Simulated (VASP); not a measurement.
Wanted: the native input for a VASP 6.6.1 run.

```
Task                   : relaxation of cell and atoms
Functional             : PBE
Potentials or basis    : VASP PAW PBE potentials, release 64 (Rb_sv, Li_sv)
Cutoff                 : 600 eV
k mesh                 : 6 × 6 × 6
Occupations            : gaussian, width 0.1 eV
Spin                   : no spin polarisation
Dipole correction      : no
Further INCAR settings : ALGO = Fast; EDIFF = 1e-06; IBRION = 2; EDIFFG = -0.01; NSW = 100; ISIF = 3
```

The structure of Rb3Li2 lies in POSCAR:

```
Rb3Li2
1.0
    7.0525956487      0.0000000000      0.0000000000
    0.0000000000      7.0525956487      0.0000000000
    0.0000000000      0.0000000000      7.0525956487
Rb Li
3 2
Direct
    0.5000000000      0.0000000000      0.0000000000
    0.0000000000      0.5000000000      0.0000000000
    0.0000000000      0.0000000000      0.5000000000
    0.5000000000      0.5000000000      0.5000000000
    0.0000000000      0.0000000000      0.0000000000
```

The cell was generated, and may not be a known phase.

One way to write it, as run:

INCAR

```
PREC     = Accurate       # precision mode
ENCUT    = 600            # plane-wave cutoff, eV
EDIFF    = 1E-6           # SCF threshold, eV
ISMEAR   = 0              # smearing method
SIGMA    = 0.1            # smearing width, eV
LREAL    = F              # projectors in reciprocal space
LASPH    = T              # aspherical terms in the spheres
NELM     = 60             # most SCF steps
ALGO     = Fast           # electronic algorithm
ISIF     = 3              # what is computed and relaxed
LWAVE    = F              # write WAVECAR
LCHARG   = F              # write CHGCAR
GGA      = PE             # functional
IBRION   = 2              # ionic algorithm
NSW      = 100            # ionic steps
EDIFFG   = -0.01          # ionic threshold
```

KPOINTS

```
regular mesh
0
Gamma
  6 6 6
```

Potentials or basis: VASP PAW PBE potentials, release 64 (Rb_sv, Li_sv).

Run with:

```sh
$ cat potpaw_PBE.64/Rb_sv/POTCAR potpaw_PBE.64/Li_sv/POTCAR > POTCAR
$ mpirun -np 1 vasp_std > vasp.out
```

It gave:

- Relaxed volume: 73.07 Å³/atom
- Relaxed cell: a = 7.149 Å, b = 7.149 Å, c = 7.149 Å, α = 90.00°, β = 90.00°, γ = 90.00°
- Space group after relaxing (to 0.1 Å): Pm-3m (No. 221)
- Energy gained by relaxing: 1.4 meV/atom
- Ionic steps: 6
- Pressure after relaxing: 0.0 GPa
- Band gap on the k mesh: zero (an odd number of electrons rules out a gap without spin polarisation)

Caveat: the cutoff is under 1.25 times the usual one of these potentials, so pressure, stress and relaxed cells hold a basis-set (Pulay) error.

Wall time 23 min on 1 thread of Intel(R) Xeon(R) 6975P-C (Granite Rapids), with other jobs on the host, peak memory 0.56 GiB.
